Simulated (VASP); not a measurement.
# HfB2 (P6/mmm) in VASP: a series of runs, part 2 of 3

VASP 6.6.1.

**4. Single point, RPBE (volume scaled by 1.02)**

Contents of INCAR:

```
ALGO     = Normal         # electronic algorithm
EDIFF    = 1E-6           # SCF threshold, eV
ENCUT    = 520            # plane-wave cutoff, eV
GGA      = RP             # functional
ISIF     = 2              # what is computed and relaxed
ISMEAR   = 0              # smearing method
LASPH    = True           # aspherical terms in the spheres
LCHARG   = True           # write CHGCAR
LELF     = True           # ELF
LREAL    = False          # projectors in reciprocal space
LVHAR    = True         
LWAVE    = False          # write WAVECAR
NBANDS   = 15             # bands
NELM     = 100            # most SCF steps
PREC     = Accurate       # precision mode
SIGMA    = 0.05           # smearing width, eV
```

Contents of KPOINTS:

```
k-points
0
Gamma
  8 8 8
```

Contents of POSCAR:

```
HfB2
1.0
    3.1842104676      0.0000000000      0.0000000000
   -1.5921052338      2.7576071559      0.0000000000
    0.0000000000      0.0000000000      3.5282984497
Hf B
1 2
Direct
    0.0000000000      0.0000000000      0.0000000000
    0.3333333333      0.6666666667      0.5000000000
    0.6666666667      0.3333333333      0.5000000000
```

Potentials or basis: VASP PAW PBE potentials, release 64 (Hf_pv, B).

Started as:

```sh
$ cat potpaw_PBE.64/Hf_pv/POTCAR potpaw_PBE.64/B/POTCAR > POTCAR
$ mpirun -np 1 vasp_std > vasp.out
```

OUTCAR:

```text
EDIFF = 1E-6
   ENCUT = 520
   GGA = RP
   ISIF = 2
   ISMEAR = 0
   LASPH = True
   LREAL = False
   NELM = 100
   PREC = Accurate

 ion  position               nearest neighbor table
   1  0.000  0.000  0.000-   2 2.55   3 2.55   2 2.55   3 2.55   2 2.55   2 2.55   3 2.55   3 2.55
                             3 2.55   3 2.55   2 2.55   2 2.55
   2  0.333  0.667  0.500-   3 1.84   3 1.84   3 1.84   1 2.55   1 2.55   1 2.55   1 2.55   1 2.55
                             1 2.55
   3  0.667  0.333  0.500-   2 1.84   2 1.84   2 1.84   1 2.55   1 2.55   1 2.55   1 2.55   1 2.55
                             1 2.55

  LATTYP: Found a hexagonal cell.
 ALAT       =     3.1842104676
 C/A-ratio  =     1.1080606906

  Lattice vectors:

 A1 = (   3.1842104676,   0.0000000000,   0.0000000000)
 A2 = (  -1.5921052338,   2.7576071559,   0.0000000000)
 A3 = (   0.0000000000,   0.0000000000,   3.5282984497)

Analysis of symmetry for initial positions (statically):
=====================================================================
 Subroutine PRICEL returns:
 Original cell was already a primitive cell.

 Routine SETGRP: Setting up the symmetry group for a
 hexagonal supercell.
[... 179 lines left out ...]
      1     -23.3475      2.00000
      2     -22.8936      2.00000
      3     -22.8936      2.00000
      4      -6.1203      2.00000
      5       4.5588      2.00000
      6       4.6414      2.00000
      7       4.6414      2.00000
      8       4.6442      2.00000
      9      11.2960      0.00000
     10      11.2960      0.00000
     11      11.9278      0.00000
     12      11.9278      0.00000
     13      12.0792      0.00000
     14      12.2553      0.00000
[... 401 lines left out ...]
      2     -23.3531      2.00000
      3     -23.0121      2.00000
      4      -3.2248      2.00000
      5      -0.0582      2.00000
      6       3.4612      2.00000
      7       3.4979      2.00000
      8       4.8763      2.00000
      9       8.9592      0.00000
     10      11.1268      0.00000
     11      12.3418      0.00000
     12      13.1343      0.00000
     13      14.1043      0.00000
     14      15.6462      0.00000
     15      18.5837      0.00000

 [... further k-points ...]
[... 5 lines left out ...]
  --------------------------------------------------------------------------------------
  -------------------------------------------------------------------------------------
  Total       -0.9950403     -0.9950403     -0.9639671      0.0000000      0.0000000      0.0000000
  in kB      -51.4578683    -51.4578683    -49.8509346      0.0000000      0.0000000      0.0000000
  external PRESSURE =     -50.9222238 kB  Pullay stress =       0.0000000 kB

 VOLUME and BASIS-vectors are now :
 -----------------------------------------------------------------------------
  energy-cutoff  :      520.00
  volume of cell :       30.98
      direct lattice vectors                 reciprocal lattice vectors
     3.184210468  0.000000000  0.000000000     0.314049593  0.181316617  0.000000000
    -1.592105234  2.757607156  0.000000000     0.000000000  0.362633234  0.000000000
     0.000000000  0.000000000  3.528298450     0.000000000  0.000000000  0.283422736

 POSITION                                       TOTAL-FORCE (eV/Angst)
 -----------------------------------------------------------------------------------
      0.00000      0.00000      0.00000         0.000000      0.000000      0.000000
     -0.00000      1.83840      1.76415        -0.000000      0.000000     -0.000000
      1.59211      0.91920      1.76415         0.000000     -0.000000      0.000000
 -----------------------------------------------------------------------------------
    total drift:                               -0.000000      0.000000      0.000000

  FREE ENERGIE OF THE ION-ELECTRON SYSTEM (eV)
  ---------------------------------------------------
  free  energy   TOTEN  =       -25.2728113170 eV

  energy  without entropy=      -25.2721273719  energy(sigma->0) =      -25.27246934
```

OSZICAR:

```text
N       E                     dE             d eps       ncg     rms          rms(c)
DAV:   1     0.273961194419E+02    0.27396E+02   -0.80527E+03  1500   0.101E+03
DAV:   2    -0.260632920803E+02   -0.53459E+02   -0.49920E+02  1984   0.213E+02
DAV:   3    -0.275285592809E+02   -0.14653E+01   -0.14595E+01  1948   0.259E+01
DAV:   4    -0.275348239829E+02   -0.62647E-02   -0.62638E-02  1759   0.208E+00
DAV:   5    -0.275348628201E+02   -0.38837E-04   -0.38837E-04  1934   0.146E-01    0.489E+01
DAV:   6    -0.253750850585E+02    0.21598E+01   -0.26981E+00  1773   0.116E+01    0.360E+01
DAV:   7    -0.253254859543E+02    0.49599E-01   -0.84580E-01  1850   0.669E+00    0.115E+01
DAV:   8    -0.252757765546E+02    0.49709E-01   -0.18685E-01  1689   0.321E+00    0.143E+00
DAV:   9    -0.252728891829E+02    0.28874E-02   -0.13815E-02  1675   0.935E-01    0.331E-01
DAV:  10    -0.252728074996E+02    0.81683E-04   -0.50194E-04  1920   0.180E-01    0.241E-01
DAV:  11    -0.252728144306E+02   -0.69311E-05   -0.44684E-05  1906   0.518E-02    0.123E-01
DAV:  12    -0.252728112215E+02    0.32092E-05   -0.44735E-06  1794   0.170E-02    0.776E-03
DAV:  13    -0.252728113170E+02   -0.95493E-07   -0.25058E-07   799   0.432E-03
   1 F= -.25272811E+02 E0= -.25272469E+02  d E =-.683945E-03
```

stdout:

```text
POSCAR found type information on POSCAR HfB
 POSCAR found :  2 types and       3 ions
 scaLAPACK will be used
 -----------------------------------------------------------------------------
|                                                                             |
|                                                                             |
|     You enforced a specific xc type in the INCAR file but a different       |
|     I HOPE YOU KNOW WHAT YOU ARE DOING!                                     |
|                                                                             |
 -----------------------------------------------------------------------------

 LDA part: xc-table for (Slater+PW92), standard interpolation
 POSCAR, INCAR and KPOINTS ok, starting setup
 FFT: planning ... GRIDC
 FFT: planning ... GRID_SOFT
 FFT: planning ... GRID
 WAVECAR not read
 entering main loop
```

Run time: 17 s. Hardware: 1 thread of Intel Xeon 6975P-C, shared host; peak memory 0.16 GiB.

What came out:

```yaml
Free_energy: -25.2728 eV
Pressure: -5.1 GPa
Band_gap_on_the_k_mesh: zero (band 8 reaches 8.02 eV, above the bottom of band 9 at 7.46 eV)
```

Caveat: the PAW data sets were made with another functional, which shifts forces and pressure a little; spin-orbit coupling is left out, which moves the levels of the heavy elements.

(Continued in part 3 of 3.)
